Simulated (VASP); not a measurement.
Input of a VASP 6.6.1 run:

File INCAR:

```
  ALGO = Normal
  EDIFF = 1E-6
  ENCUT = 520
  GGA = PE
  ISIF = 2
  ISMEAR = 0
  LASPH = True
  LCHARG = False
  LREAL = False
  LWAVE = False
  NBANDS = 18
  NELM = 100
  PREC = Accurate
  SIGMA = 0.1
```

Contents of KPOINTS:

```
k-points
0
Gamma
  6 6 4
```

Contents of POSCAR:

```
B2P3
1.0
    2.5193068283     -2.8193822689      0.0000000000
    2.5193068283      2.8193822689      0.0000000000
    0.0000000000      0.0000000000      6.2536397373
B P
2 3
Direct
    0.0000000000      0.0000000000      0.2833906540
    0.0000000000      0.0000000000      0.7166093460
    0.2448393979      0.7551606021      0.5000000000
    0.7551606021      0.2448393979      0.5000000000
    0.0000000000      0.0000000000      0.0000000000
```

Potentials or basis: VASP PAW PBE potentials, release 64 (B, P).

Run with:

```console
$ cat potpaw_PBE.64/B/POTCAR potpaw_PBE.64/P/POTCAR > POTCAR
$ mpirun -np 1 vasp_std > vasp.out
```

**Question.** Estimate the pressure.

**Answer.** -0.1 GPa.

**Question.** Estimate the band gap on the k mesh.

**Answer.** Zero (an odd number of electrons rules out a gap without spin polarisation).

**Question.** Estimate the largest force.

**Answer.** 0.018 eV/Å.

Forces on the atoms (eV/Å):
```
B    0.000  0.000 -0.011
B    0.000  0.000  0.011
P    0.000  0.018  0.000
P    0.000 -0.018  0.000
P    0.000  0.000  0.000
```

Caveat: an odd number of electrons without spin polarisation forces a metal; a magnetic or distorted state may lie lower.

Run time: the PBE single point behind this (5 atoms in its input) took 43 s of wall time on one MPI rank of Intel Xeon Platinum 8375C (Ice Lake). The host was shared with other jobs, which can slow a run.
